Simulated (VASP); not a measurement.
A run of VASP 6.6.1 is set up as follows.

The input POSCAR:

```
GaN
1.0
    0.0000000000      2.2489367689      2.2489367689
    2.2489367689      0.0000000000      2.2489367689
    2.2489367689      2.2489367689      0.0000000000
Ga N
1 1
Direct
   -0.0046897654      0.0046897654     -0.0046897654
    0.7733443646      0.7266556354      0.7733443646
```

File INCAR.step1:

```
PREC = Accurate ; ENCUT = 520
ISMEAR = 0 ; SIGMA = 0.05
LREAL = False ; LASPH = True
NELM = 60 ; NBANDS = 16
GGA = PE ; ALGO = Normal
EDIFF = 1E-4 ; LWAVE = True
LCHARG = False
```

Contents of INCAR.step2:

```
PREC = Accurate ; ENCUT = 520
EDIFF = 1E-6 ; ISMEAR = 0
SIGMA = 0.05 ; LREAL = False
LASPH = True ; NELM = 60
ALGO = Normal ; ISIF = 2
LWAVE = False ; LCHARG = True
METAGGA = R2SCAN ; LMIXTAU = True
LELF = True ; LVHAR = True
NBANDS = 16 ; ISTART = 1
```

File KPOINTS:

```
Automatic mesh
0
Gamma
  10 10 10
```

Potentials or basis: VASP PAW PBE potentials, release 64 (Ga_d, N).

Run with:

```console
$ cat potpaw_PBE.64/Ga_d/POTCAR potpaw_PBE.64/N/POTCAR > POTCAR
$ cp INCAR.step1 INCAR
$ mpirun -np 1 vasp_std > vasp.out
$ cp INCAR.step2 INCAR
$ mpirun -np 1 vasp_std > vasp.out
```

(1) Estimate the band gap on the k mesh.

(2) Predict the largest force.

(3) Estimate the pressure.

Answers

(1) 1.97 eV.

(2) 1.612 eV/Å.

(3) 2.7 GPa.

Caveat: the cell differs from its parent crystal (atoms displaced along a vibrational mode); the PAW data sets were made with another functional, which shifts forces and pressure a little.

The r2SCAN single point behind this (2 atoms in its input) took 2 min on one MPI rank of Intel Xeon Platinum 8259CL (Skylake/Cascade Lake). The host was shared with other jobs, which can slow a run.
